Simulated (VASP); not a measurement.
A run of VASP 6.6.1 is set up as follows.

File POSCAR:

```
CsBr
1.0
    4.3225248300      0.0000000000      0.0000000000
    0.0000000000      4.3225248300      0.0000000000
    0.0000000000      0.0000000000      4.3225248300
Cs Br
1 1
Direct
    0.0000000000      0.0000000000      0.0000000000
    0.5000000000      0.5000000000      0.5000000000
```

The input INCAR.step1:

```
SYSTEM = CsBr
PREC = Accurate ; ENCUT = 400
EDIFF = 1E-5 ; ISMEAR = -1
SIGMA = 0.02 ; LREAL = .FALSE.
LASPH = .TRUE. ; NELM = 120
ALGO = Normal ; ISIF = 2
LWAVE = .TRUE. ; NBANDS = 15
GGA = PE ; GGA_COMPAT = .FALSE.
```

File INCAR.step2:

```
SYSTEM = CsBr
PREC = Accurate ; ENCUT = 400
EDIFF = 1E-6 ; ISMEAR = -1
SIGMA = 0.02 ; LREAL = .FALSE.
LASPH = .TRUE. ; NELM = 120
ALGO = Normal ; ISIF = 2
LWAVE = .FALSE. ; LCHARG = .TRUE.
GGA = PE ; LHFCALC = .TRUE.
AEXX = 0.25 ; PRECFOCK = Normal
LELF = .TRUE. ; LVHAR = .TRUE.
NBANDS = 15 ; ISTART = 1
GGA_COMPAT = .FALSE.
```

File KPOINTS:

```
regular mesh
0
G
  6 6 6
  0 0 0
```

Potentials or basis: VASP PAW PBE potentials, release 64 (Cs_sv, Br).

Command:

```console
$ cat potpaw_PBE.64/Cs_sv/POTCAR potpaw_PBE.64/Br/POTCAR > POTCAR
$ cp INCAR.step1 INCAR
$ mpirun -np 1 vasp_std > vasp.out
$ cp INCAR.step2 INCAR
$ mpirun -np 1 vasp_std > vasp.out
```

Question: Predict the band gap on the k mesh.

Answer: 6.29 eV (least direct gap 6.30 eV).

Question: What does it give for the pressure?

Answer: 0.2 GPa.

Caveat: the PAW data sets were made with another functional, which shifts forces and pressure a little; spin-orbit coupling is left out, which moves the levels of the heavy elements.

Timing: the PBE0 single point behind this (2 atoms in its input) took 45 min (wall time) on one MPI rank of Intel Xeon Platinum 8259CL (Skylake/Cascade Lake). The host was shared with other jobs, which can slow a run.
